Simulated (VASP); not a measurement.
# WSe2: single point with PBE

The system is WSe2.

```
CELL_PARAMETERS angstrom
3.24993 0.00000 0.00000
-1.62496 2.81452 0.00000
0.00000 0.00000 12.82612
ATOMIC_POSITIONS crystal
W 0.66597 0.33403 0.75000
W 0.33403 0.66597 0.25000
Se 0.33384 0.66595 0.88257
Se 0.66595 0.33384 0.38257
Se 0.33405 0.66616 0.61743
Se 0.66616 0.33405 0.11743
```

```
Program                : VASP 6.6.1
Task                   : single point
Functional             : PBE
Potentials or basis    : VASP PAW PBE potentials, release 64 (W_sv, Se)
Cutoff                 : 500 eV
k mesh                 : 3 × 3 × 1, shifted
Occupations            : fermi-dirac, width 0.01 eV
Spin                   : no spin polarisation
Dipole correction      : no
Further INCAR settings : ALGO = Normal; EDIFF = 1e-06; NBANDS = 35
```

The pressure is 5.3 GPa. The largest force is 0.131 eV/Å. The band gap on the k mesh is 1.66 eV (least direct gap 2.05 eV).

Forces on the atoms (eV/Å):
```
W    0.114 -0.066  0.000
W   -0.114  0.066  0.000
Se  -0.056  0.035  0.075
Se   0.058 -0.030  0.075
Se  -0.058  0.030 -0.075
Se   0.056 -0.035 -0.075
```

Stress tensor (GPa, compression positive):
```
 5.88 -0.13  0.01
-0.13  5.73  0.02
 0.01  0.02  4.43
```

Levels at points of the mesh, in eV from the valence-band top:
| k point | band 23 | band 24 | band 25 | band 26 | band 27 | band 28 | band 29 | band 30 |
| --- | --- | --- | --- | --- | --- | --- | --- | --- |
| (0.08, 0.08, 0.25) | -0.92 | -0.81 | -0.16 | 0.00 | 2.44 | 2.72 | 2.93 | 2.97 |

It took 74 s on 1 thread of Intel Xeon 8481C (shared host), peak memory 0.28 GiB.

Caveat: the cell stands under pressure; spin-orbit coupling is left out, which moves the levels of the heavy elements; a shifted mesh leaves out Γ, where band edges can lie. A k mesh can miss the band edges.
